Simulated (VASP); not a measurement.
# Sc2Al3As3: single point with PBE

The system is Sc2Al3As3.

```
Sc Al As
1.0
     3.98271    0.00000    0.00000
     0.00000    3.98271    0.00000
     0.00000    0.00000    9.71969
Sc Al As
2 3 3
Direct
  0.50000 0.50000 0.71771
  0.50000 0.50000 0.28229
  0.00000 0.00000 0.00000
  0.00000 0.50000 0.50000
  0.50000 0.00000 0.50000
  0.00000 0.00000 0.71720
  0.00000 0.00000 0.28280
  0.50000 0.50000 0.00000
```

```json
{
 "Program": "VASP 6.6.1",
 "Task": "single point",
 "Functional": "PBE",
 "Potentials or basis": "VASP PAW PBE potentials, release 64 (Sc_sv, Al, As)",
 "Cutoff": "500 eV",
 "k mesh": "4 × 4 × 2",
 "Occupations": "gaussian, width 0.2 eV",
 "Spin": "no spin polarisation",
 "Dipole correction": "no",
 "Further INCAR settings": "ALGO = Normal; EDIFF = 1e-06; NBANDS = 33"
}
```

```json
{
  "Pressure": "0.0 GPa",
  "Largest force": "0.043 eV/Å",
  "Band gap on the k mesh": "zero (bands 23 and 24 overlap by 1.07 eV)"
}
```

Forces on the atoms (eV/Å):
```
Sc   0.000  0.000 -0.010
Sc   0.000  0.000  0.010
Al   0.000  0.000  0.000
Al   0.000  0.000  0.000
Al   0.000  0.000  0.000
As   0.000  0.000  0.043
As   0.000  0.000 -0.043
As   0.000  0.000  0.000
```

Stress tensor (GPa, compression positive):
```
 0.07  0.00  0.00
 0.00  0.07  0.00
 0.00  0.00 -0.01
```

Levels at points of the mesh, in eV from the Fermi level:
```
           k point  band 20  band 21  band 22  band 23  band 24  band 25  band 26  band 27
(0.00, 0.00, 0.00)    -1.78    -1.48    -1.48    -1.03    -0.25     0.96     0.96     1.15
(0.50, 0.00, 0.00)    -2.18    -0.78     0.15     0.40     1.22     1.39     1.60     1.79
(0.50, 0.50, 0.00)    -2.62    -2.05    -2.02    -0.68    -0.68    -0.30    -0.30     1.89
(0.00, 0.00, 0.50)    -1.07    -0.98    -0.98    -0.27    -0.03     0.16     0.16     1.18
(0.50, 0.00, 0.50)    -2.08    -0.65    -0.54    -0.16     0.86     1.22     1.46     1.82
(0.50, 0.50, 0.50)    -3.47    -1.74    -1.74    -1.64     0.30     0.83     0.83     1.26
```

Run time: 45 s on 1 thread of Intel Xeon 8481C, with other jobs on the host, peak memory 0.26 GiB.

Caveat: the k points lie up to 0.39 Å⁻¹ apart, too coarse for converged energies and pressures of a metal.
